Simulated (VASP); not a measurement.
# CaZn (P-6m2) in VASP: a series of runs, part 2 of 3

VASP 6.6.1. Earlier steps stand in the parts before.

### Step 3. Single point, LDA

INCAR reads:

```
ALGO = Fast
EDIFF = 1E-6
ENCUT = 520
GGA = CA
ISIF = 2
ISMEAR = 0
LASPH = T
LCHARG = F
LREAL = F
LWAVE = F
NBANDS = 18
NELM = 60
PREC = Accurate
SIGMA = 0.15
```

KPOINTS reads:

```
k-points
0
Gamma
  15 15 12
```

POSCAR reads:

```
CaZn
1.0
    3.7956463099      0.0000000000      0.0000000000
   -1.8978231549      3.2871261282      0.0000000000
    0.0000000000      0.0000000000      4.6147268834
Ca Zn
1 1
Direct
    0.0000000000      0.0000000000      0.0000000000
    0.6666666667      0.3333333333      0.5000000000
```

Potentials or basis: VASP PAW LDA potentials, release 64 (Ca_sv, Zn).

Launch:

```sh
> cat potpaw_LDA.64/Ca_sv/POTCAR potpaw_LDA.64/Zn/POTCAR > POTCAR
> mpirun -np 1 vasp_std > vasp.out
```

OUTCAR:

```text
EDIFF = 1E-6
   ENCUT = 520
   GGA = CA
   ISIF = 2
   ISMEAR = 0
   LASPH = T
   LREAL = F
   NELM = 60
   PREC = Accurate

 ion  position               nearest neighbor table
   1  0.000  0.000  0.000-
   2  0.667  0.333  0.500-

  LATTYP: Found a hexagonal cell.
 ALAT       =     3.7956463099
 C/A-ratio  =     1.2157947571

  Lattice vectors:

 A1 = (   3.7956463099,   0.0000000000,   0.0000000000)
 A2 = (  -1.8978231549,   3.2871261282,   0.0000000000)
 A3 = (   0.0000000000,   0.0000000000,   4.6147268834)

Analysis of symmetry for initial positions (statically):
=====================================================================
 Subroutine PRICEL returns:
 Original cell was already a primitive cell.

 Routine SETGRP: Setting up the symmetry group for a
 hexagonal supercell.

 Subroutine GETGRP returns: Found 12 space group operations
 (whereof 12 operations were pure point group operations)
 out of a pool of 24 trial point group operations.

The static configuration has the point symmetry D_3h.

Analysis of symmetry for dynamics (positions and initial velocities):
=====================================================================
 Subroutine PRICEL returns:
 Original cell was already a primitive cell.

 Routine SETGRP: Setting up the symmetry group for a
 hexagonal supercell.

 Subroutine GETGRP returns: Found 12 space group operations
 (whereof 12 operations were pure point group operations)
 out of a pool of 24 trial point group operations.

The dynamic configuration has the point symmetry D_3h.

 Subroutine INISYM returns: Found 12 space group operations
 (whereof 12 operations are pure point group operations),
 and found     1 'primitive' translations

----------------------------------------------------------------------------------------

                                     Primitive cell

  volume of cell :      57.5769

  direct lattice vectors                    reciprocal lattice vectors
     3.795646310  0.000000000  0.000000000     0.263459743  0.152108553  0.000000000
    -1.897823155  3.287126128  0.000000000     0.000000000  0.304217107  0.000000000
     0.000000000  0.000000000  4.614726883     0.000000000  0.000000000  0.216697548

  length of vectors
     3.795646310  3.795646310  4.614726883     0.304217107  0.304217107  0.216697548

  position of ions in fractional coordinates (direct lattice)
     0.000000000  0.000000000  0.000000000
     0.666666667  0.333333333  0.500000000

  ion indices of the primitive-cell ions
   primitive index   ion index
                 1           1
                 2           2

----------------------------------------------------------------------------------------

 KPOINTS: k-points

Automatic generation of k-mesh.
 Grid dimensions read from file:
 generate k-points for:   15   15   12

 Generating k-lattice:

  Cartesian coordinates                     Fractional coordinates (reciprocal lattice)
     0.017563983  0.010140570  0.000000000     0.066666667  0.000000000  0.000000000
     0.000000000  0.020281140  0.000000000     0.000000000  0.066666667  0.000000000
     0.000000000  0.000000000  0.018058129     0.000000000  0.000000000  0.083333333

  Length of vectors
     0.020281140  0.020281140  0.018058129

  Shift w.r.t. Gamma in fractional coordinates (k-lattice)
     0.000000000  0.000000000  0.000000000

 Subroutine IBZKPT returns following result:
 ===========================================

 Found    189 irreducible k-points:

 Following reciprocal coordinates:
            Coordinates               Weight
  0.000000  0.000000  0.000000      1.000000
  0.066667 -0.000000  0.000000      6.000000
  0.133333  0.000000  0.000000      6.000000
  0.200000  0.000000  0.000000      6.000000
  0.266667  0.000000  0.000000      6.000000
  0.333333 -0.000000  0.000000      6.000000
[... 16 lines left out ...]
  0.333333  0.200000  0.000000     12.000000
  0.400000  0.200000  0.000000      6.000000
 [... further k-points ...]
   k-points           NKPTS =    189   k-points in BZ     NKDIM =    189   number of bands    NBANDS=     18
   number of dos      NEDOS =    301   number of ions     NIONS =      2
   total plane-waves  NPLWV =  28224
   dimension x,y,z NGX =    28 NGY =   28 NGZ =   36
   dimension x,y,z NGXF=    56 NGYF=   56 NGZF=   72
   ions per type =               1   1
   NGX,Y,Z   is equivalent  to a cutoff of  12.26, 12.26, 12.97 a.u.
   NGXF,Y,Z  is equivalent  to a cutoff of  24.53, 24.53, 25.94 a.u.
 SYSTEM =  unknown system
   PREC   = accura    normal or accurate (medium, high low for compatibility)
   ISTART =      0    job   : 0-new  1-cont  2-samecut
   ICHARG =      2    charge: 1-file 2-atom 10-const
   ISPIN  =      1    spin polarized calculation?
   LNONCOLLINEAR =      F non collinear calculations
   LSORBIT =      F    spin-orbit coupling
   LASPH  =      T    aspherical Exc in radial PAW
   ENCUT  =  520.0 eV  38.22 Ry    6.18 a.u.   7.06  7.06  8.58*2*pi/ulx,y,z
   NELM   =     60;   NELMIN=  2; NELMDL= -5     # of ELM steps
   EDIFF  = 0.1E-05   stopping-criterion for ELM
   LREAL  =      F    real-space projection
[... 7 lines left out ...]
   TEBEG  =    0.0;   TEEND  =   0.0 temperature during run
   PSTRESS=    0.0 pullay stress
   NELECT =      22.0000    total number of electrons
   NUPDOWN=      -1.0000    fix difference up-down
   EMIN   =  10.00;   EMAX   =-10.00  energy-range for DOS
   EFERMI =   0.00;   METHOD = LEGACY
   ISMEAR =     0;   SIGMA  =   0.15  broadening in eV -4-tet -1-fermi 0-gaus
   EFERMI_NEDOS =   21; number of points for ismear=-14 and -15
   IALGO  =     68    algorithm
   IMIX   =      4    mixing-type and parameters
     AMIX     =   0.40;   BMIX     =  1.00
     AMIX_MAG =   1.60;   BMIX_MAG =  1.00
  volume/ion in A,a.u.               =      28.79       194.27
  Fermi-wavevector in a.u.,A,eV,Ry     =   1.187954  2.244908 19.201020  1.411235
  Thomas-Fermi vector in A             =   2.324094
   LORBIT       =      0    0 simple, 1 ext, 2 COOP (PROOUT), +10 PAW based schemes
   GGA     = CA    functional components
   LHFCALC =     F    Hartree Fock is set to
   AEXX    =    0.0000 exact exchange contribution
   IVDW    =     0    specifies the selected vdW correction
   LEPSILON=     F    determine dielectric tensor
   LRPA    =     F    only Hartree local field effects (RPA)
 non-spin polarized calculation
 RMM-DIIS sequential band-by-band and
 Gauss-broadening in eV      SIGMA  =   0.15
  energy-cutoff  :      520.00
  volume of cell :       57.58
 maximum number of plane-waves:      1567
   NGX = 15   NGY = 15   NGZ = 17

 number of electron      21.9999984 magnetization

 Free energy of the ion-electron system (eV)
  ---------------------------------------------------
  ext. energy  EPLUGINS =         0.00000000
  ---------------------------------------------------
  free energy    TOTEN  =        -3.98500441 eV

  energy without entropy =       -3.96839082  energy(sigma->0) =       -3.97669761

 E-fermi :   1.6705     XC(G=0):  -9.0719

 val. band max:        1.6680017378   @ k =   0.2667   0.0667   0.1667
 cond. band min:       1.6723537315   @ k =   0.4000  -0.0000   0.5000
 fundamental gap:      0.0043519937
 Fermi energy:         1.6704602866

 k-point     1 :       0.0000    0.0000    0.0000
  band No.  band energies     occupation
      1     -39.3738      2.00000
      2     -20.6812      2.00000
      3     -20.6017      2.00000
      4     -20.6017      2.00000
      5      -5.4651      2.00000
      6      -5.3946      2.00000
[... 10 lines left out ...]
     17       7.9488      0.00000
     18       9.2023      0.00000

 k-point     2 :       0.0667   -0.0000    0.0000
  band No.  band energies     occupation
      1     -39.3731      2.00000
      2     -20.6802      2.00000
      3     -20.6086      2.00000
      4     -20.6033      2.00000
      5      -5.4624      2.00000
      6      -5.3963      2.00000
[... 10 lines left out ...]
     17       7.7340      0.00000
     18       8.9863      0.00000
[... 442 lines left out ...]
 k-point    24 :       0.4000    0.2000    0.0000
  band No.  band energies     occupation
      1     -39.3576      2.00000
      2     -20.7406      2.00000
      3     -20.6731      2.00000
      4     -20.6569      2.00000
      5      -5.4402      2.00000
      6      -5.4273      2.00000
[... 10 lines left out ...]
     17       6.3936      0.00000
     18       8.4088      0.00000

 [... further k-points ...]

------------------------ aborting loop because EDIFF is reached ----------------------------------------

  FORCE on cell =-STRESS in cart. coord.  units (eV):
  Direction    XX          YY          ZZ          XY          YZ          ZX
  --------------------------------------------------------------------------------------
  -------------------------------------------------------------------------------------
  Total       -0.9138209     -0.9138209     -1.9337742     -0.0000000      0.0000000      0.0000000
  in kB      -25.4286643    -25.4286643    -53.8106510     -0.0000000      0.0000000      0.0000000
  external PRESSURE =     -34.8893265 kB  Pullay stress =       0.0000000 kB

 VOLUME and BASIS-vectors are now :
 -----------------------------------------------------------------------------
  energy-cutoff  :      520.00
  volume of cell :       57.58
      direct lattice vectors                 reciprocal lattice vectors
     3.795646310  0.000000000  0.000000000     0.263459743  0.152108553  0.000000000
    -1.897823155  3.287126128  0.000000000     0.000000000  0.304217107  0.000000000
     0.000000000  0.000000000  4.614726883     0.000000000  0.000000000  0.216697548

 POSITION                                       TOTAL-FORCE (eV/Angst)
 -----------------------------------------------------------------------------------
      0.00000      0.00000      0.00000         0.000000     -0.000000      0.000000
      1.89782      1.09571      2.30736        -0.000000      0.000000      0.000000
 -----------------------------------------------------------------------------------
    total drift:                               -0.000000      0.000000      0.000000

  FREE ENERGIE OF THE ION-ELECTRON SYSTEM (eV)
  ---------------------------------------------------
  free  energy   TOTEN  =        -3.9850044096 eV

  energy  without entropy=       -3.9683908195  energy(sigma->0) =       -3.97669761
```

OSZICAR:

```text
N       E                     dE             d eps       ncg     rms          rms(c)
DAV:   1     0.142170797031E+03    0.14217E+03   -0.10892E+04  6804   0.137E+03
DAV:   2     0.161773477456E+01   -0.14055E+03   -0.13773E+03  7222   0.305E+02
DAV:   3    -0.396918062593E+01   -0.55869E+01   -0.55447E+01  8922   0.680E+01
DAV:   4    -0.415450184472E+01   -0.18532E+00   -0.18476E+00  9734   0.866E+00
DAV:   5    -0.415740258312E+01   -0.29007E-02   -0.28970E-02  8604   0.100E+00    0.306E+00
RMM:   6    -0.399914871767E+01    0.15825E+00   -0.72187E-01  8539   0.748E+00    0.193E+00
RMM:   7    -0.398800978388E+01    0.11139E-01   -0.62253E-02  9169   0.283E+00    0.101E+00
RMM:   8    -0.398517950572E+01    0.28303E-02   -0.16470E-02  9707   0.109E+00    0.139E-01
RMM:   9    -0.398490454454E+01    0.27496E-03   -0.24393E-03  9882   0.453E-01    0.415E-02
RMM:  10    -0.398496273987E+01   -0.58195E-04   -0.97673E-04 10505   0.220E-01    0.190E-02
RMM:  11    -0.398498761545E+01   -0.24876E-04   -0.26895E-04 10812   0.983E-02    0.395E-03
RMM:  12    -0.398499755838E+01   -0.99429E-05   -0.10007E-04 11304   0.479E-02    0.346E-03
RMM:  13    -0.398500186942E+01   -0.43110E-05   -0.36061E-05 10531   0.276E-02    0.768E-04
RMM:  14    -0.398500368110E+01   -0.18117E-05   -0.14749E-05  9707   0.155E-02    0.562E-04
RMM:  15    -0.398500440958E+01   -0.72847E-06   -0.60646E-06  8789   0.104E-02
   1 F= -.39850044E+01 E0= -.39766976E+01  d E =-.166136E-01
```

stdout:

```text
POSCAR found type information on POSCAR CaZn
 POSCAR found :  2 types and       2 ions
 scaLAPACK will be used
 LDA part: xc-table for (Slater(with rela. corr.)+CA(PZ))
 , standard interpolation
 POSCAR, INCAR and KPOINTS ok, starting setup
 FFT: planning ... GRIDC
 FFT: planning ... GRID_SOFT
 FFT: planning ... GRID
 WAVECAR not read
 entering main loop
WARNING in EDDRMM: call to ZHEGV failed, returncode =   8  4      9
WARNING in EDDRMM: call to ZHEGV failed, returncode =   6  3      5
WARNING in EDDRMM: call to ZHEGV failed, returncode =   6  3      7
WARNING in EDDRMM: call to ZHEGV failed, returncode =   6  3     10
```

Wall time 78 s (1 thread of Intel Xeon 6975P-C (Granite Rapids), shared host); peak memory 0.31 GiB.

Results:

```
Free energy            : -3.9850 eV
Pressure               : -3.5 GPa
Band gap on the k mesh : zero (bands 11 and 12 overlap by 1.50 eV)
```

Levels at points of the mesh, in eV from the Fermi level:
```tsv
k point	band 7	band 8	band 9	band 10	band 11	band 12	band 13	band 14	band 15	band 16
(0.00, 0.00, 0.00)	-7.07	-7.05	-7.05	-6.05	0.42	1.27	2.40	2.40	3.89	3.89
(0.00, 0.00, 0.50)	-7.07	-7.06	-7.06	-4.85	-2.99	2.75	2.75	2.94	3.38	3.38
```

Caveat: the cell stands under tension.

(Continued in part 3 of 3.)
